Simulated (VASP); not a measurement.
Here is a VASP 6.6.1 calculation.

File INCAR:

```
SYSTEM = Ge
  PREC = Accurate
  ENCUT = 520
  EDIFF = 1E-6
  ISMEAR = -1
  SIGMA = 0.05
  LREAL = .False.
  LASPH = .True.
  NELM = 100
  ALGO = Normal
  ISIF = 2
  LWAVE = .False.
  LCHARG = .False.
  GGA = PE
  NBANDS = 36
```

Contents of KPOINTS:

```
regular mesh
0
Gamma
  7 7 7
  0 0 0
```

POSCAR

```
Ge
1.0
    0.0000000000      2.9423375062      5.2159976292
    2.6820884705      0.0000000000      5.2159976292
    2.6820884705      2.9423375062      0.0000000000
Ge
4
Direct
    0.7264900000      0.2735100000      0.7264900000
    0.2735100000      0.7264900000      0.2735100000
    0.2181330000      0.2181330000      0.7818670000
    0.7818670000      0.7818670000      0.2181330000
```

Potentials or basis: VASP PAW PBE potentials, release 64 (Ge_d).

The run is started by

```console
$ cat potpaw_PBE.64/Ge_d/POTCAR > POTCAR
$ mpirun -np 1 vasp_std > vasp.out
```

Estimate the pressure.

-3.5 GPa.

Estimate the band gap on the k mesh.

zero (bands 28 and 29 overlap by 2.62 eV).

Forces in eV/Å, atoms in the order of the input:
```
Ge   0.000 -0.052  0.000
Ge   0.000  0.052  0.000
Ge   0.000  0.000  0.016
Ge   0.000  0.000 -0.016
```

Caveat: the cell stands under tension.

The PBE single point behind this (4 atoms in its input) took 4.8 min of wall time on one MPI rank of Intel Xeon 6975P-C. The host was shared with other jobs, which can slow a run.
